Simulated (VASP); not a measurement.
# GePt2 (P-62m) in VASP: a series of runs

Runs on GePt2. Level: PBEsol. Tasks: single point, relaxation of cell and atoms.

Program: VASP 6.6.1. These are calculated values, not measurements. Logs are shortened: lines on timing, memory, paths and dates and some standing lists are left out, and cuts for length are marked.

## 1. The cell of the first run

Symmetry: P-62m, No. 189, hexagonal system. The conventional cell has a = 6.628 Å, b = 6.628 Å, c = 3.166 Å, α = 90.00°, β = 90.00°, γ = 120.00°. Ge (site symmetry -6) has 9 Pt at 2.39 to 2.61 Å and 2 Ge at 3.17 Å within 3.2 Å. Ge (site symmetry -62m) has 9 Pt at 2.46 to 2.51 Å and 2 Ge at 3.17 Å within 3.3 Å. Within 3.3 Å of Pt (site symmetry m2m) lie 5 Ge at 2.51 to 2.61 Å and 8 Pt at 2.73 to 3.17 Å. Within 3.3 Å of Pt (site symmetry m2m) lie 4 Ge at 2.39 to 2.46 Å and 10 Pt at 2.73 to 3.27 Å.

## 2. Single point, PBEsol (13.39 Å³/atom)

The input, INCAR:

```
SYSTEM = GePt2
PREC = Accurate
ENCUT = 520
EDIFF = 1E-6
ISMEAR = 0
SIGMA = 0.1
LREAL = .False.
LASPH = .True.
NELM = 80
ALGO = Fast
ISIF = 2
LWAVE = .False.
LCHARG = .False.
GGA = PS
NBANDS = 61
```

The input, KPOINTS:

```
Automatic mesh
0
Gamma
  6 6 10
  0 0 0
```

The input, POSCAR:

```
GePt2
1.0
    6.6284029235      0.0000000000      0.0000000000
   -3.3142014617      5.7403653182      0.0000000000
    0.0000000000      0.0000000000      3.1663697820
Ge Pt
3 6
Direct
    0.6666666667      0.3333333333      0.0000000000
    0.3333333333      0.6666666667      0.0000000000
    0.0000000000      0.0000000000      0.5000000000
    0.6209522576      0.0000000000      0.5000000000
    0.3790477424      0.3790477424      0.5000000000
    0.0000000000      0.6209522576      0.5000000000
    0.0000000000      0.2845811073      0.0000000000
    0.7154188927      0.7154188927      0.0000000000
    0.2845811073      0.0000000000      0.0000000000
```

Potentials or basis: VASP PAW PBE potentials, release 64 (Ge_d, Pt).

The run is started by

```console
> cat potpaw_PBE.64/Ge_d/POTCAR potpaw_PBE.64/Pt/POTCAR > POTCAR
> mpirun -np 1 vasp_std > vasp.out
```

OUTCAR:

```text
SYSTEM = GePt2
   PREC = Accurate
   ENCUT = 520
   EDIFF = 1E-6
   ISMEAR = 0
   LREAL = .False.
   LASPH = .True.
   NELM = 80
   ISIF = 2
   GGA = PS

 ion  position               nearest neighbor table
   1  0.667  0.333  0.000-   7 2.39   9 2.39   8 2.39   4 2.61   4 2.61   6 2.61   6 2.61   5 2.61
                             5 2.61
   2  0.333  0.667  0.000-   9 2.39   7 2.39   8 2.39   6 2.61   6 2.61   4 2.61   4 2.61   5 2.61
                             5 2.61
   3  0.000  0.000  0.500-   7 2.46   7 2.46   8 2.46   8 2.46   9 2.46   9 2.46   6 2.51   5 2.51
                             4 2.51
   4  0.621  0.000  0.500-   3 2.51   1 2.61   1 2.61   2 2.61   2 2.61   9 2.73   9 2.73   8 2.76
                             8 2.76   7 2.76   7 2.76
   5  0.379  0.379  0.500-   3 2.51   2 2.61   2 2.61   1 2.61   1 2.61   8 2.73   8 2.73   9 2.76
                             9 2.76   7 2.76   7 2.76
   6  0.000  0.621  0.500-   3 2.51   2 2.61   2 2.61   1 2.61   1 2.61   7 2.73   7 2.73   9 2.76
                             9 2.76   8 2.76   8 2.76
   7  0.000  0.285  0.000-   1 2.39   2 2.39   3 2.46   3 2.46   6 2.73   6 2.73   4 2.76   4 2.76
                             5 2.76   5 2.76   8 3.27   9 3.27
   8  0.715  0.715  0.000-   1 2.39   2 2.39   3 2.46   3 2.46   5 2.73   5 2.73   4 2.76   4 2.76
                             6 2.76   6 2.76   7 3.27   9 3.27
   9  0.285  0.000  0.000-   2 2.39   1 2.39   3 2.46   3 2.46   4 2.73   4 2.73   5 2.76   5 2.76
                             6 2.76   6 2.76   7 3.27   8 3.27

  LATTYP: Found a hexagonal cell.
 ALAT       =     6.6284029235
 C/A-ratio  =     0.4776972400

  Lattice vectors:

 A1 = (   6.6284029235,   0.0000000000,   0.0000000000)
 A2 = (  -3.3142014617,   5.7403653182,   0.0000000000)
 A3 = (   0.0000000000,   0.0000000000,   3.1663697820)

Analysis of symmetry for initial positions (statically):
=====================================================================
 Subroutine PRICEL returns:
 Original cell was already a primitive cell.

 Routine SETGRP: Setting up the symmetry group for a
 hexagonal supercell.

 Subroutine GETGRP returns: Found 12 space group operations
 (whereof 12 operations were pure point group operations)
 out of a pool of 24 trial point group operations.

The static configuration has the point symmetry D_3h.

Analysis of symmetry for dynamics (positions and initial velocities):
=====================================================================
 Subroutine PRICEL returns:
 Original cell was already a primitive cell.

 Routine SETGRP: Setting up the symmetry group for a
 hexagonal supercell.

 Subroutine GETGRP returns: Found 12 space group operations
 (whereof 12 operations were pure point group operations)
 out of a pool of 24 trial point group operations.

The dynamic configuration has the point symmetry D_3h.

 Subroutine INISYM returns: Found 12 space group operations
 (whereof 12 operations are pure point group operations),
 and found     1 'primitive' translations

----------------------------------------------------------------------------------------

                                     Primitive cell

  volume of cell :     120.4786

  direct lattice vectors                    reciprocal lattice vectors
     6.628402924  0.000000000  0.000000000     0.150865904  0.087102470  0.000000000
    -3.314201462  5.740365318  0.000000000     0.000000000  0.174204941  0.000000000
     0.000000000  0.000000000  3.166369782     0.000000000  0.000000000  0.315819083

  length of vectors
     6.628402924  6.628402923  3.166369782     0.174204941  0.174204941  0.315819083

  position of ions in fractional coordinates (direct lattice)
     0.666666667  0.333333333  0.000000000
     0.333333333  0.666666667  0.000000000
     0.000000000  0.000000000  0.500000000
     0.620952258  0.000000000  0.500000000
     0.379047742  0.379047742  0.500000000
     0.000000000  0.620952258  0.500000000
     0.000000000  0.284581107  0.000000000
     0.715418893  0.715418893  0.000000000
     0.284581107  0.000000000  0.000000000

  ion indices of the primitive-cell ions
   primitive index   ion index
                 1           1
                 2           2
                 3           3
                 4           4
                 5           5
                 6           6
                 7           7
                 8           8
                 9           9

----------------------------------------------------------------------------------------

 KPOINTS: Automatic mesh

Automatic generation of k-mesh.
 Grid dimensions read from file:
 generate k-points for:    6    6   10

 Generating k-lattice:

  Cartesian coordinates                     Fractional coordinates (reciprocal lattice)
     0.025144317  0.014517078  0.000000000     0.166666667  0.000000000  0.000000000
     0.000000000  0.029034157  0.000000000     0.000000000  0.166666667  0.000000000
     0.000000000  0.000000000  0.031581908     0.000000000  0.000000000  0.100000000

  Length of vectors
     0.029034157  0.029034157  0.031581908

  Shift w.r.t. Gamma in fractional coordinates (k-lattice)
     0.000000000  0.000000000  0.000000000

 Subroutine IBZKPT returns following result:
 ===========================================

 Found     42 irreducible k-points:

 Following reciprocal coordinates:
            Coordinates               Weight
  0.000000  0.000000  0.000000      1.000000
  0.166667  0.000000  0.000000      6.000000
  0.333333  0.000000  0.000000      6.000000
  0.500000  0.000000  0.000000      3.000000
  0.166667  0.166667  0.000000      6.000000
  0.333333  0.166667  0.000000     12.000000
[... 16 lines left out ...]
  0.166667  0.000000  0.300000     12.000000
  0.333333  0.000000  0.300000     12.000000
 [... further k-points ...]
   k-points           NKPTS =     42   k-points in BZ     NKDIM =     42   number of bands    NBANDS=     61
   number of dos      NEDOS =    301   number of ions     NIONS =      9
   total plane-waves  NPLWV =  60000
   dimension x,y,z NGX =    50 NGY =   50 NGZ =   24
   dimension x,y,z NGXF=   100 NGYF=  100 NGZF=   48
   ions per type =               3   6
   NGX,Y,Z   is equivalent  to a cutoff of  12.54, 12.54, 12.60 a.u.
   NGXF,Y,Z  is equivalent  to a cutoff of  25.08, 25.08, 25.20 a.u.
 SYSTEM =  GePt2
   PREC   = accura    normal or accurate (medium, high low for compatibility)
   ISTART =      0    job   : 0-new  1-cont  2-samecut
   ICHARG =      2    charge: 1-file 2-atom 10-const
   ISPIN  =      1    spin polarized calculation?
   LNONCOLLINEAR =      F non collinear calculations
   LSORBIT =      F    spin-orbit coupling
   LASPH  =      T    aspherical Exc in radial PAW
   ENCUT  =  520.0 eV  38.22 Ry    6.18 a.u.  12.32 12.32  5.89*2*pi/ulx,y,z
   NELM   =     80;   NELMIN=  2; NELMDL= -5     # of ELM steps
   EDIFF  = 0.1E-05   stopping-criterion for ELM
   LREAL  =      F    real-space projection
   EDIFFG = 0.1E-04   stopping-criterion for IOM
   NSW    =      0    number of steps for IOM
   IBRION =     -1    ionic relax: 0-MD 1-quasi-New 2-CG
   NFREE  =      0    steps in history (QN), initial steepest desc. (CG)
   ISIF   =      2    stress and relaxation
   ISYM   =      2    0-nonsym 1-usesym 2-fastsym
   POTIM  = 0.5000    time-step for ionic-motion
   TEBEG  =    0.0;   TEEND  =   0.0 temperature during run
   PSTRESS=    0.0 pullay stress
   NELECT =     102.0000    total number of electrons
   NUPDOWN=      -1.0000    fix difference up-down
   EMIN   =  10.00;   EMAX   =-10.00  energy-range for DOS
   EFERMI =   0.00;   METHOD = LEGACY
   ISMEAR =     0;   SIGMA  =   0.10  broadening in eV -4-tet -1-fermi 0-gaus
   EFERMI_NEDOS =   21; number of points for ismear=-14 and -15
   IALGO  =     68    algorithm
   IMIX   =      4    mixing-type and parameters
     AMIX     =   0.40;   BMIX     =  1.00
     AMIX_MAG =   1.60;   BMIX_MAG =  1.00
  volume/ion in A,a.u.               =      13.39        90.34
  Fermi-wavevector in a.u.,A,eV,Ry     =   1.548715  2.926647 32.633825  2.398518
  Thomas-Fermi vector in A             =   2.653626
   LORBIT       =      0    0 simple, 1 ext, 2 COOP (PROOUT), +10 PAW based schemes
   GGA     = PS    functional components
   LHFCALC =     F    Hartree Fock is set to
   AEXX    =    0.0000 exact exchange contribution
   IVDW    =     0    specifies the selected vdW correction
   LEPSILON=     F    determine dielectric tensor
   LRPA    =     F    only Hartree local field effects (RPA)
 non-spin polarized calculation
 RMM-DIIS sequential band-by-band and
 Gauss-broadening in eV      SIGMA  =   0.10
  energy-cutoff  :      520.00
  volume of cell :      120.48
 maximum number of plane-waves:      3270
 NGX is ok and might be reduce to    50

 number of electron     102.0000014 magnetization

 Free energy of the ion-electron system (eV)
  ---------------------------------------------------
  ext. energy  EPLUGINS =         0.00000000
  ---------------------------------------------------
  free energy    TOTEN  =       -58.26105305 eV

  energy without entropy =      -58.25383155  energy(sigma->0) =      -58.25744230

 E-fermi :  12.5238     XC(G=0): -13.9561

 val. band max:       12.5126569713   @ k =   0.3333   0.1667   0.0000
 cond. band min:      12.5240622922   @ k =   0.0000   0.0000   0.2000
 fundamental gap:      0.0114053209
 Fermi energy:        12.5238272350

 k-point     1 :       0.0000    0.0000    0.0000
  band No.  band energies     occupation
      1     -12.5202      2.00000
      2     -12.4940      2.00000
      3     -12.4940      2.00000
      4     -12.4895      2.00000
      5     -12.4818      2.00000
      6     -12.4818      2.00000
[... 53 lines left out ...]
     60      19.0640      0.00000
     61      19.5556      0.00000

 k-point     2 :       0.1667    0.0000    0.0000
  band No.  band energies     occupation
      1     -12.5201      2.00000
      2     -12.4940      2.00000
      3     -12.4940      2.00000
      4     -12.4893      2.00000
      5     -12.4824      2.00000
      6     -12.4817      2.00000
[... 1397 lines left out ...]
     60      18.0770      0.00000
     61      19.3512      0.00000

 k-point    24 :       0.3333    0.0000    0.3000
  band No.  band energies     occupation
      1     -12.5068      2.00000
      2     -12.5068      2.00000
      3     -12.4798      2.00000
      4     -12.4795      2.00000
      5     -12.4733      2.00000
      6     -12.4506      2.00000
[... 53 lines left out ...]
     60      18.9073      0.00000
     61      19.0165      0.00000

 [... further k-points ...]
[... 5 lines left out ...]
  --------------------------------------------------------------------------------------
  -------------------------------------------------------------------------------------
  Total       28.0527891     28.0527891     27.9160992      0.0000000      0.0000000      0.0000000
  in kB      373.0581778    373.0581778    371.2404170      0.0000000      0.0000000      0.0000000
  external PRESSURE =     372.4522575 kB  Pullay stress =       0.0000000 kB

 VOLUME and BASIS-vectors are now :
 -----------------------------------------------------------------------------
  energy-cutoff  :      520.00
  volume of cell :      120.48
      direct lattice vectors                 reciprocal lattice vectors
     6.628402924  0.000000000  0.000000000     0.150865904  0.087102470  0.000000000
    -3.314201462  5.740365318  0.000000000     0.000000000  0.174204941  0.000000000
     0.000000000  0.000000000  3.166369782     0.000000000  0.000000000  0.315819083

 POSITION                                       TOTAL-FORCE (eV/Angst)
 -----------------------------------------------------------------------------------
      3.31420      1.91346      0.00000         0.000000      0.000000      0.000000
     -0.00000      3.82691      0.00000         0.000000      0.000000      0.000000
      0.00000      0.00000      1.58318         0.000000      0.000000      0.000000
      4.11592      0.00000      1.58318        -0.000028     -0.000000     -0.000000
      1.25624      2.17587      1.58318         0.000014      0.000025      0.000000
     -2.05796      3.56449      1.58318         0.000014     -0.000025      0.000000
     -0.94316      1.63360      0.00000        -0.004575      0.007924      0.000000
      2.37104      4.10677      0.00000        -0.004575     -0.007924     -0.000000
      1.88632      0.00000      0.00000         0.009150     -0.000000      0.000000
 -----------------------------------------------------------------------------------
    total drift:                               -0.000007     -0.000013      0.000001

  FREE ENERGIE OF THE ION-ELECTRON SYSTEM (eV)
  ---------------------------------------------------
  free  energy   TOTEN  =       -58.2610530466 eV

  energy  without entropy=      -58.2538315459  energy(sigma->0) =      -58.25744230
```

Wall time 2.9 min (1 thread of Intel Xeon 6975P-C (Granite Rapids), shared host); peak memory 0.38 GiB.

Results:

```yaml
Free_energy: -58.2611 eV
Pressure: 37.2 GPa
Largest_force: 0.009 eV/Å
Band_gap_on_the_k_mesh: zero (bands 51 and 52 overlap by 1.32 eV)
```

Forces on the atoms (eV/Å):
```
Ge   0.000  0.000  0.000
Ge   0.000  0.000  0.000
Ge   0.000  0.000  0.000
Pt   0.000  0.000  0.000
Pt   0.000  0.000  0.000
Pt   0.000  0.000  0.000
Pt  -0.005  0.008  0.000
Pt  -0.005 -0.008  0.000
Pt   0.009  0.000  0.000
```

Caveat: the cell stands under pressure; the PAW data sets were made with another functional, which shifts forces and pressure a little; spin-orbit coupling is left out, which moves the levels of the heavy elements.

[end of part 1 of 3]

The gap in the log of VASP goes by the Fermi energy; the results here count the filled bands.